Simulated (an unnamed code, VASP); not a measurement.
## Two plane-wave programs on Ta2Si

The input POSCAR:

```
Ta2Si
1.0
   -3.3308427361      3.3308427361      2.5247022101
    3.3308427361     -3.3308427361      2.5247022101
    3.3308427361      3.3308427361     -2.5247022101
Ta Si
4 2
Direct
    0.6635845217      0.8364154783      0.5000000000
    0.8364154783      0.3364154783      0.1728309566
    0.3364154783      0.1635845217      0.5000000000
    0.1635845217      0.6635845217      0.8271690434
    0.2500000000      0.2500000000      0.0000000000
    0.7500000000      0.7500000000      0.0000000000
```

The input INCAR.step1:

```
SYSTEM = Ta2Si
  PREC = Accurate
  ENCUT = 520
  ISMEAR = 0
  SIGMA = 0.15
  LREAL = .False.
  LASPH = .True.
  NELM = 60
  NBANDS = 35
  GGA = PE
  ALGO = Normal
  EDIFF = 1E-4
  LWAVE = .True.
  LCHARG = .False.
```

The input INCAR.step2:

```
SYSTEM = Ta2Si
  PREC = Accurate
  ENCUT = 520
  EDIFF = 1E-6
  ISMEAR = 0
  SIGMA = 0.15
  LREAL = .False.
  LASPH = .True.
  NELM = 60
  ALGO = Normal
  ISIF = 2
  LWAVE = .False.
  LCHARG = .False.
  METAGGA = R2SCAN
  LMIXTAU = .True.
  NBANDS = 35
  ISTART = 1
```

The input KPOINTS:

```
Automatic mesh
0
Gamma
  12 12 12
  0 0 0
```

Input for the unnamed code:

```yaml
crystal:
  lattice:
    - [-3.3308427361, 3.3308427361, 2.5247022101]
    - [3.3308427361, -3.3308427361, 2.5247022101]
    - [3.3308427361, 3.3308427361, -2.5247022101]
  atoms:
    - { symbol: Ta, position: [0.6635845217, 0.8364154783, 0.5] }
    - { symbol: Ta, position: [0.8364154783, 0.3364154783, 0.1728309566] }
    - { symbol: Ta, position: [0.3364154783, 0.1635845217, 0.5] }
    - { symbol: Ta, position: [0.1635845217, 0.6635845217, 0.8271690434] }
    - { symbol: Si, position: [0.25, 0.25, 0.0] }
    - { symbol: Si, position: [0.75, 0.75, 0.0] }
basis:
  ecutwfc: 500
kpoints:
  mp_grid: { grid: [12, 12, 12] }
hamiltonian:
  xc: r2scan
scf:
  occupations: { method: gaussian, width: 0.15 }
output:
  forces: true
  stress: true
  eigenvalues: true
```

Change from the starting cell: strain +0.080 along x and y, +0.000 along z.

Alike in both runs: task single point; functional r2SCAN; k mesh 12 × 12 × 12; occupations gaussian, width 0.15 eV; no spin polarisation.

|  | VASP | unnamed code |
| --- | --- | --- |
| version | VASP 6.6.1 | unnamed code |
| potentials or method | VASP PAW PBE potentials, release 64 (Ta_pv, Si) | scalar-relativistic, plane waves, PAW |
| plane-wave cutoff (eV) | 520 | 500 |
| valence electrons in the cell | 52 | 60 |

|  | VASP | unnamed code | unnamed code less VASP |
| --- | --- | --- | --- |
| gap on the k mesh at the Fermi level (eV) | none | none | - |
| pressure (GPa) | -25.1 | -25.3 | -0.23 |
| traceless stress, the component that is largest in VASP (GPa) | 8.53 | 8.60 | +0.066 |
| rms of the force components (eV/Å) | 0.154 | 0.153 | -0.0007 |

VASP's potentials were made for PBE, not for r2SCAN. Atom by atom the forces differ by 0.001 eV/Å (rms over components). A gap of «none» marks a metal or a gap that the smearing closes. VASP's potentials hold 52 valence electrons a cell and the unnamed code's 60, so a difference there can come from the potentials and not from the codes.

Spin-orbit coupling is off throughout.

Time and hardware:

- unnamed code: 23 s of wall time on 2 threads of a virtual AMD Turin (Zen 5), started by `dft run input.yaml --threads 2 --pin off --max-ram 5120MiB --backend cpu --events-out ev --progress --plain --runs-dir out`.

Each run was timed once on a shared host, so it is rough. A run may also have computed things that aren't shown. The unnamed code was a development build. These times show the scale of the cost.
